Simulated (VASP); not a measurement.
A run of VASP 6.6.1:

The input INCAR:

```
  PREC = Accurate
  ENCUT = 400
  EDIFF = 1E-6
  ISMEAR = 1
  SIGMA = 0.1
  LREAL = F
  LASPH = T
  NELM = 120
  ALGO = Normal
  ISIF = 2
  LWAVE = F
  LCHARG = F
  LDIPOL = T
  IDIPOL = 3
  DIPOL = 0.5 0.5 0.659
  NBANDS = 36
  GGA_COMPAT = F
  NELMDL = -8
```

KPOINTS

```
Automatic mesh
0
Gamma
  10 10 1
```

Contents of POSCAR:

```
Mo
1.0
    3.1752113361      0.0000000000      0.0000000000
    0.0000000000      3.1752113361      0.0000000000
    0.0000000000      0.0000000000     25.6142979486
Mo
4
Direct
    0.5000000000      0.5000000000      0.5746436334
    0.0000000000      0.0000000000      0.6266091991
    0.5000000000      0.5000000000      0.6922962576
    0.0000000000      0.0000000000      0.7416270148
```

Potentials or basis: VASP PAW LDA potentials, release 64 (Mo_sv).

Launch:

```console
$ cat potpaw_LDA.64/Mo_sv/POTCAR > POTCAR
$ mpirun -np 1 vasp_std > vasp.out
```

Hardware: 1 thread of Intel(R) Xeon(R) Processor (Emerald Rapids) (shared host).

Task: Estimate the wall time of this run.

Result: It took 2.8 min on 1 thread of Intel(R) Xeon(R) Processor (Emerald Rapids), with other jobs on the host, peak memory 0.28 GiB. Counts: scf iterations 31, k points 21.
